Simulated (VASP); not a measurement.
# TiO2 (C2/c) in VASP: notebook

The runs below take TiO2 through single point, relaxation of shape and atoms at fixed volume, with LDA.

All numbers are computed with VASP 6.6.1; they aren't measurements. Logs are shortened: lines on timing, memory, paths and dates and some standing lists are left out, and cuts for length are marked.

### Step 1. The cell of the first run

The typed cell holds 6 atoms: a = 3.724 Å, b = 3.724 Å, c = 5.321 Å, α = 110.49°, β = 110.49°, γ = 90.00°.

### Step 2. Single point, LDA (10.69 Å³/atom)

File INCAR:

```
SYSTEM = TiO2
PREC = Accurate ; ENCUT = 520
EDIFF = 1E-6 ; ISMEAR = 0
SIGMA = 0.02 ; LREAL = .FALSE.
LASPH = .TRUE. ; NELM = 60
ALGO = Normal ; ISIF = 2
LWAVE = .FALSE. ; LCHARG = .TRUE.
GGA = CA ; LELF = .TRUE.
LVHAR = .TRUE. ; NBANDS = 33
```

File KPOINTS:

```
Automatic mesh
0
G
  8 8 6
  0 0 0
```

File POSCAR:

```
TiO2
1.0
    2.6333423299     -2.6334636459     -0.0199841515
    2.6333423299      2.6334636459     -0.0199841515
   -2.5988521891      0.0000000000      4.6431785164
Ti O
2 4
Direct
    0.1250580925      0.8749419075      0.2500000000
    0.8749419075      0.1250580925      0.7500000000
    0.3357448073      0.0859145187      0.6716702787
    0.6642551927      0.9140854813      0.3283297213
    0.9140854813      0.6642551927      0.8283297213
    0.0859145187      0.3357448073      0.1716702787
```

Potentials or basis: VASP PAW LDA potentials, release 64 (Ti_sv, O).

Command:

```sh
$ cat potpaw_LDA.64/Ti_sv/POTCAR potpaw_LDA.64/O/POTCAR > POTCAR
$ mpirun -np 1 vasp_std > vasp.out
```

OUTCAR:

```text
SYSTEM = TiO2
   PREC = Accurate
   ENCUT = 520
   EDIFF = 1E-6
   ISMEAR = 0
   LREAL = .FALSE.
   LASPH = .TRUE.
   NELM = 60
   ISIF = 2
   GGA = CA

 ion  position               nearest neighbor table
   1  0.125  0.875  0.250-   4 1.90   6 1.90   4 1.90   6 1.90   3 1.95   5 1.95
   2  0.875  0.125  0.750-   3 1.90   5 1.90   5 1.90   3 1.90   6 1.95   4 1.95
   3  0.336  0.086  0.672-   2 1.90   2 1.90   1 1.95
   4  0.664  0.914  0.328-   1 1.90   1 1.90   2 1.95
   5  0.914  0.664  0.828-   2 1.90   2 1.90   1 1.95
   6  0.086  0.336  0.172-   1 1.90   1 1.90   2 1.95

  Warning from LATTYP: Got some problem with cell dimensions!
  Tried to take original basis but could not verify dimensions!
  LATTYP: Found a base centered monoclinic cell.
 ALAT       =     5.2668363152
 B/A-ratio  =     1.0000172735
 C/A-ratio  =     1.0101738857
 COS(beta)  =    -0.4948525005

  Lattice vectors:

 A1 = (  -2.6333423299,   2.6334636459,   0.0199841515)
 A2 = (  -2.6333423299,  -2.6334636459,   0.0199841515)
 A3 = (   2.6678324707,   0.0000000000,   4.6032102134)

Analysis of symmetry for initial positions (statically):
=====================================================================
 Subroutine PRICEL returns:
 Original cell was already a primitive cell.

 Routine SETGRP: Setting up the symmetry group for a
 base centered monoclinic supercell.

 Subroutine GETGRP returns: Found  4 space group operations
 (whereof  2 operations were pure point group operations)
 out of a pool of  4 trial point group operations.

The static configuration has the point symmetry S_2 .
 The point group associated with its full space group is C_2h.

Analysis of symmetry for dynamics (positions and initial velocities):
=====================================================================
 Subroutine PRICEL returns:
 Original cell was already a primitive cell.

 Routine SETGRP: Setting up the symmetry group for a
 base centered monoclinic supercell.

 Subroutine GETGRP returns: Found  4 space group operations
 (whereof  2 operations were pure point group operations)
 out of a pool of  4 trial point group operations.

The dynamic configuration has the point symmetry S_2 .
 The point group associated with its full space group is C_2h.

 Subroutine INISYM returns: Found  4 space group operations
 (whereof  2 operations are pure point group operations),
 and found     1 'primitive' translations

----------------------------------------------------------------------------------------

                                     Primitive cell

  volume of cell :      64.1256

  direct lattice vectors                    reciprocal lattice vectors
     2.633342330 -2.633463646 -0.019984151     0.190682715 -0.189864022  0.106727792
     2.633342330  2.633463646 -0.019984151     0.190682715  0.189864022  0.106727792
    -2.598852189  0.000000000  4.643178516     0.001641390  0.000000000  0.216288416

  length of vectors
     3.724247839  3.724247839  5.321009250     0.289480684  0.289480684  0.216294645

  position of ions in fractional coordinates (direct lattice)
     0.125058092  0.874941908  0.250000000
     0.874941908  0.125058092  0.750000000
     0.335744807  0.085914519  0.671670279
     0.664255193  0.914085481  0.328329721
     0.914085481  0.664255193  0.828329721
     0.085914519  0.335744807  0.171670279

  ion indices of the primitive-cell ions
   primitive index   ion index
                 1           1
                 2           2
                 3           3
                 4           4
                 5           5
                 6           6

----------------------------------------------------------------------------------------

 KPOINTS: Automatic mesh

Automatic generation of k-mesh.
 Grid dimensions read from file:
 generate k-points for:    8    8    6

 Generating k-lattice:

  Cartesian coordinates                     Fractional coordinates (reciprocal lattice)
     0.023835339 -0.023733003  0.013340974     0.125000000 -0.000000000  0.000000000
     0.023835339  0.023733003  0.013340974    -0.000000000  0.125000000  0.000000000
     0.000273565  0.000000000  0.036048069    -0.000000000 -0.000000000  0.166666667

  Length of vectors
     0.036185085  0.036185085  0.036049107

  Shift w.r.t. Gamma in fractional coordinates (k-lattice)
     0.000000000  0.000000000  0.000000000

 Subroutine IBZKPT returns following result:
 ===========================================

 Found    114 irreducible k-points:

 Following reciprocal coordinates:
            Coordinates               Weight
  0.000000  0.000000  0.000000      1.000000
  0.125000  0.000000  0.000000      4.000000
  0.250000  0.000000  0.000000      4.000000
  0.375000 -0.000000  0.000000      4.000000
  0.500000  0.000000  0.000000      2.000000
  0.125000  0.125000  0.000000      2.000000
[... 16 lines left out ...]
  0.125000  0.000000  0.166667      4.000000
  0.250000  0.000000  0.166667      4.000000
 [... further k-points ...]
   k-points           NKPTS =    114   k-points in BZ     NKDIM =    114   number of bands    NBANDS=     33
   number of dos      NEDOS =    301   number of ions     NIONS =      6
   total plane-waves  NPLWV =  31360
   dimension x,y,z NGX =    28 NGY =   28 NGZ =   40
   dimension x,y,z NGXF=    56 NGYF=   56 NGZF=   80
   ions per type =               2   4
   NGX,Y,Z   is equivalent  to a cutoff of  12.50, 12.50, 12.50 a.u.
   NGXF,Y,Z  is equivalent  to a cutoff of  25.00, 25.00, 24.99 a.u.
 SYSTEM =  TiO2
   PREC   = accura    normal or accurate (medium, high low for compatibility)
   ISTART =      0    job   : 0-new  1-cont  2-samecut
   ICHARG =      2    charge: 1-file 2-atom 10-const
   ISPIN  =      1    spin polarized calculation?
   LNONCOLLINEAR =      F non collinear calculations
   LSORBIT =      F    spin-orbit coupling
   LASPH  =      T    aspherical Exc in radial PAW
   ENCUT  =  520.0 eV  38.22 Ry    6.18 a.u.   6.92  6.92  9.89*2*pi/ulx,y,z
   NELM   =     60;   NELMIN=  2; NELMDL= -5     # of ELM steps
   EDIFF  = 0.1E-05   stopping-criterion for ELM
   LREAL  =      F    real-space projection
   EDIFFG = 0.1E-04   stopping-criterion for IOM
   NSW    =      0    number of steps for IOM
   IBRION =     -1    ionic relax: 0-MD 1-quasi-New 2-CG
   NFREE  =      0    steps in history (QN), initial steepest desc. (CG)
   ISIF   =      2    stress and relaxation
   ISYM   =      2    0-nonsym 1-usesym 2-fastsym
   POTIM  = 0.5000    time-step for ionic-motion
   TEBEG  =    0.0;   TEEND  =   0.0 temperature during run
   PSTRESS=    0.0 pullay stress
   NELECT =      48.0000    total number of electrons
   NUPDOWN=      -1.0000    fix difference up-down
   EMIN   =  10.00;   EMAX   =-10.00  energy-range for DOS
   EFERMI =   0.00;   METHOD = LEGACY
   ISMEAR =     0;   SIGMA  =   0.02  broadening in eV -4-tet -1-fermi 0-gaus
   EFERMI_NEDOS =   21; number of points for ismear=-14 and -15
   IALGO  =     38    algorithm
   IMIX   =      4    mixing-type and parameters
     AMIX     =   0.40;   BMIX     =  1.00
     AMIX_MAG =   1.60;   BMIX_MAG =  1.00
  volume/ion in A,a.u.               =      10.69        72.12
  Fermi-wavevector in a.u.,A,eV,Ry     =   1.486431  2.808947 30.061765  2.209477
  Thomas-Fermi vector in A             =   2.599718
   LORBIT       =      0    0 simple, 1 ext, 2 COOP (PROOUT), +10 PAW based schemes
   GGA     = CA    functional components
   LHFCALC =     F    Hartree Fock is set to
   AEXX    =    0.0000 exact exchange contribution
   IVDW    =     0    specifies the selected vdW correction
   LEPSILON=     F    determine dielectric tensor
   LRPA    =     F    only Hartree local field effects (RPA)
 non-spin polarized calculation
 Gauss-broadening in eV      SIGMA  =   0.02
  energy-cutoff  :      520.00
  volume of cell :       64.13
 maximum number of plane-waves:      1746
   NGX = 13   NGY = 13   NGZ = 19

 number of electron      47.9999983 magnetization

 Free energy of the ion-electron system (eV)
  ---------------------------------------------------
  ext. energy  EPLUGINS =         0.00000000
  ---------------------------------------------------
  free energy    TOTEN  =       -58.78284434 eV

  energy without entropy =      -58.78284434  energy(sigma->0) =      -58.78284434

 E-fermi :   3.8343     XC(G=0): -11.6653

 val. band max:        3.6849183755   @ k =   0.5000   0.5000   0.0000
 cond. band min:       5.7208546176   @ k =   0.0000   0.0000   0.0000
 fundamental gap:      2.0359362421
 Fermi energy:         3.8342735168

 k-point     1 :       0.0000    0.0000    0.0000
  band No.  band energies     occupation
      1     -51.8031      2.00000
      2     -51.7145      2.00000
      3     -28.7747      2.00000
      4     -28.4724      2.00000
      5     -28.4724      2.00000
      6     -28.3746      2.00000
[... 25 lines left out ...]
     32       9.4179      0.00000
     33       9.5565      0.00000

 k-point     2 :       0.1250    0.0000    0.0000
  band No.  band energies     occupation
      1     -51.8001      2.00000
      2     -51.7165      2.00000
      3     -28.7696      2.00000
      4     -28.4985      2.00000
      5     -28.4745      2.00000
      6     -28.3848      2.00000
[... 25 lines left out ...]
     32       9.5679      0.00000
     33       9.9240      0.00000

 k-point     3 :       0.2500    0.0000    0.0000
  band No.  band energies     occupation
      1     -51.7922      2.00000
      2     -51.7222      2.00000
      3     -28.7581      2.00000
      4     -28.5585      2.00000
      5     -28.4789      2.00000
      6     -28.4047      2.00000
[... 25 lines left out ...]
     32       9.9099      0.00000
     33      10.4356      0.00000

 k-point     4 :       0.3750   -0.0000    0.0000
  band No.  band energies     occupation
      1     -51.7826      2.00000
      2     -51.7296      2.00000
      3     -28.7472      2.00000
      4     -28.6181      2.00000
      5     -28.4828      2.00000
      6     -28.4155      2.00000
[... 25 lines left out ...]
     32      10.0927      0.00000
     33      10.7121      0.00000

 k-point     5 :       0.5000    0.0000    0.0000
  band No.  band energies     occupation
      1     -51.7777      2.00000
      2     -51.7336      2.00000
      3     -28.7418      2.00000
      4     -28.6443      2.00000
      5     -28.4842      2.00000
      6     -28.4163      2.00000
[... 604 lines left out ...]
 k-point    22 :      -0.0000   -0.0000    0.1667
  band No.  band energies     occupation
      1     -51.7972      2.00000
      2     -51.7205      2.00000
      3     -28.7413      2.00000
      4     -28.4824      2.00000
      5     -28.4824      2.00000
      6     -28.3644      2.00000
[... 25 lines left out ...]
     32       9.3588      0.00000
     33       9.5319      0.00000

 k-point    23 :       0.1250    0.0000    0.1667
  band No.  band energies     occupation
      1     -51.7904      2.00000
      2     -51.7264      2.00000
      3     -28.7158      2.00000
      4     -28.5158      2.00000
      5     -28.4880      2.00000
      6     -28.3725      2.00000
[... 25 lines left out ...]
     32       9.6641      0.00000
     33       9.8094      0.00000

 k-point    24 :       0.2500    0.0000    0.1667
  band No.  band energies     occupation
      1     -51.7808      2.00000
      2     -51.7337      2.00000
      3     -28.7009      2.00000
      4     -28.5790      2.00000
      5     -28.4905      2.00000
      6     -28.3982      2.00000
[... 25 lines left out ...]
     32       9.9823      0.00000
     33      10.2789      0.00000

 [... further k-points ...]

------------------------ aborting loop because EDIFF is reached ----------------------------------------

  FORCE on cell =-STRESS in cart. coord.  units (eV):
  Direction    XX          YY          ZZ          XY          YZ          ZX
  --------------------------------------------------------------------------------------
  -------------------------------------------------------------------------------------
  Total        3.0221202      3.0212530      2.9572540      0.0000000      0.0000000      0.0157357
  in kB       75.5076459     75.4859799     73.8869642      0.0000000      0.0000000      0.3931561
  external PRESSURE =      74.9601967 kB  Pullay stress =       0.0000000 kB

 VOLUME and BASIS-vectors are now :
 -----------------------------------------------------------------------------
  energy-cutoff  :      520.00
  volume of cell :       64.13
      direct lattice vectors                 reciprocal lattice vectors
     2.633342330 -2.633463646 -0.019984151     0.190682715 -0.189864022  0.106727792
     2.633342330  2.633463646 -0.019984151     0.190682715  0.189864022  0.106727792
    -2.598852189  0.000000000  4.643178516     0.001641390  0.000000000  0.216288416

 POSITION                                       TOTAL-FORCE (eV/Angst)
 -----------------------------------------------------------------------------------
      1.98363      1.97479      1.14081         0.000000      0.000559     -0.000000
      0.68420     -1.97479      3.46240         0.000000     -0.000559     -0.000000
     -0.63520     -0.65792      3.11026         0.005215     -0.004937      0.044962
      3.30303      0.65792      1.49295        -0.005215      0.004937     -0.044962
      2.00360     -0.65792      3.81454        -0.005215     -0.004937     -0.044962
      0.66423      0.65792      0.78867         0.005215      0.004937      0.044962
 -----------------------------------------------------------------------------------
    total drift:                               -0.000000      0.000000      0.000000

  FREE ENERGIE OF THE ION-ELECTRON SYSTEM (eV)
  ---------------------------------------------------
  free  energy   TOTEN  =       -58.7828443375 eV

  energy  without entropy=      -58.7828443375  energy(sigma->0) =      -58.78284434
```

It took 95 s on 1 thread of Intel Xeon 6975P-C (Granite Rapids), shared host; peak memory 0.28 GiB.

What came out:

| Property | Result |
| --- | --- |
| Free energy | -58.7828 eV |
| Pressure | 7.5 GPa |
| Largest force | 0.046 eV/Å |
| Band gap on the k mesh | 2.04 eV (least direct gap 2.45 eV) |

Forces in eV/Å, atoms in the order of the input:
```
Ti   0.000  0.001  0.000
Ti   0.000 -0.001  0.000
O    0.005 -0.005  0.045
O   -0.005  0.005 -0.045
O   -0.005 -0.005 -0.045
O    0.005  0.005  0.045
```

Levels at points of the mesh, in eV from the valence-band top:
```tsv
k point	band 20	band 21	band 22	band 23	band 24	band 25	band 26	band 27	band 28	band 29
(0.00, 0.00, 0.00)	-0.77	-0.72	-0.72	-0.57	-0.57	2.04	2.93	4.05	4.05	4.12
(0.50, 0.00, 0.00)	-2.19	-2.12	-1.12	-0.82	-0.65	3.33	3.62	3.75	3.92	4.51
(0.50, 0.50, 0.00)	-2.86	-2.31	-2.30	0.00	0.00	3.56	3.56	4.08	4.08	5.20
(0.00, 0.00, 0.50)	-1.42	-1.34	-1.34	-0.15	-0.15	2.47	2.47	3.93	3.93	4.26
(0.50, 0.00, 0.50)	-2.19	-2.12	-1.12	-0.82	-0.65	3.33	3.62	3.76	3.92	4.51
(0.50, 0.50, 0.50)	-2.86	-2.31	-2.31	0.00	0.00	3.56	3.56	4.08	4.08	5.20
```

Caveat: the cell stands under pressure. A k mesh can miss the band edges.

### Step 3. Relaxation of shape and atoms at fixed volume, LDA (10.69 Å³/atom)

File INCAR:

```
ALGO = Normal
EDIFF = 1E-7
EDIFFG = -0.01
ENCUT = 600
GGA = CA
IBRION = 2
ISIF = 4
ISMEAR = 0
LASPH = True
LCHARG = False
LREAL = False
LWAVE = False
NELM = 100
NSW = 50
PREC = Accurate
SIGMA = 0.02
```

File KPOINTS:

```
k-points
0
Gamma
  8 8 6
```

File POSCAR:

```
TiO2
1.0
    2.6172615482     -2.6172756827     -0.0192614428
    2.6172615482      2.6172756827     -0.0192614428
   -2.5812793082      0.0000000000      4.6996318089
Ti O
2 4
Direct
    0.1250838811      0.8749161189      0.2500000000
    0.8749161189      0.1250838811      0.7500000000
    0.3329229847      0.0831208130      0.6659429413
    0.6670770153      0.9168791870      0.3340570587
    0.9168791870      0.6670770153      0.8340570587
    0.0831208130      0.3329229847      0.1659429413
```

Potentials or basis: VASP PAW LDA potentials, release 64 (Ti_sv, O).

Command:

```sh
$ cat potpaw_LDA.64/Ti_sv/POTCAR potpaw_LDA.64/O/POTCAR > POTCAR
$ mpirun -np 1 vasp_std > vasp.out
```

Run time: 22 min. Hardware: 1 thread of AMD EPYC 7R13, shared host; peak memory 0.32 GiB.

The run converged. Its results:

| Quantity | Value |
| --- | --- |
| Free energy | -58.7944 eV |
| Energy gained by relaxing | 2.5 meV/atom |
| Ionic steps | 5 |
| Pressure after relaxing | 6.8 GPa |
| Largest force after relaxing | 0.008 eV/Å |
| Band gap on the k mesh | 2.01 eV (least direct gap 2.44 eV) |

Forces in eV/Å, atoms in the order of the input:
```
Ti   0.000  0.001  0.000
Ti   0.000 -0.001  0.000
O    0.000 -0.001  0.008
O    0.000  0.001 -0.008
O    0.000 -0.001 -0.008
O    0.000  0.001  0.008
```

Stress tensor (GPa, compression positive):
```
6.83 0.00 0.01
0.00 6.83 0.00
0.01 0.00 6.73
```

The path:
```
step  energy change (eV)  largest force (eV/Å)  pressure (GPa)  volume (Å³)
   1              0.0000                0.2227            8.84        64.13
   2             -0.0049                0.0185            8.16        64.13
   3             -0.0049                0.0122            8.14        64.13
   4             -0.0099                0.0105            7.71        64.13
   5             -0.0148                0.0081            6.80        64.13
```

Final structure:
```
Ti O
1.0
     2.63732   -2.63743   -0.01964
     2.63732    2.63743   -0.01964
    -2.60226    0.00000    4.62891
Ti O
2 4
Cartesian
  1.9868 1.9777 1.1376
  0.6856 -1.9777 3.4520
  -0.6355 -0.6589 3.1069
  3.3079 0.6589 1.4827
  2.0067 -0.6589 3.7972
  0.6657 0.6589 0.7925
```

Levels at points of the mesh, in eV from the valence-band top:
| k point | band 22 | band 23 | band 24 | band 25 | band 26 | band 27 |
| --- | --- | --- | --- | --- | --- | --- |
| (0.00, 0.00, 0.00) | -0.73 | -0.59 | -0.59 | 2.01 | 2.92 | 3.99 |
| (0.50, 0.00, 0.00) | -1.13 | -0.85 | -0.66 | 3.31 | 3.57 | 3.74 |
| (0.50, 0.50, 0.00) | -2.32 | 0.00 | 0.00 | 3.56 | 3.56 | 4.07 |
| (0.00, 0.00, 0.50) | -1.35 | -0.17 | -0.17 | 2.44 | 2.44 | 3.90 |
| (0.50, 0.00, 0.50) | -1.13 | -0.85 | -0.66 | 3.31 | 3.57 | 3.74 |
| (0.50, 0.50, 0.50) | -2.33 | 0.00 | 0.00 | 3.56 | 3.56 | 4.07 |

(Part 1 of 2 ends here.)
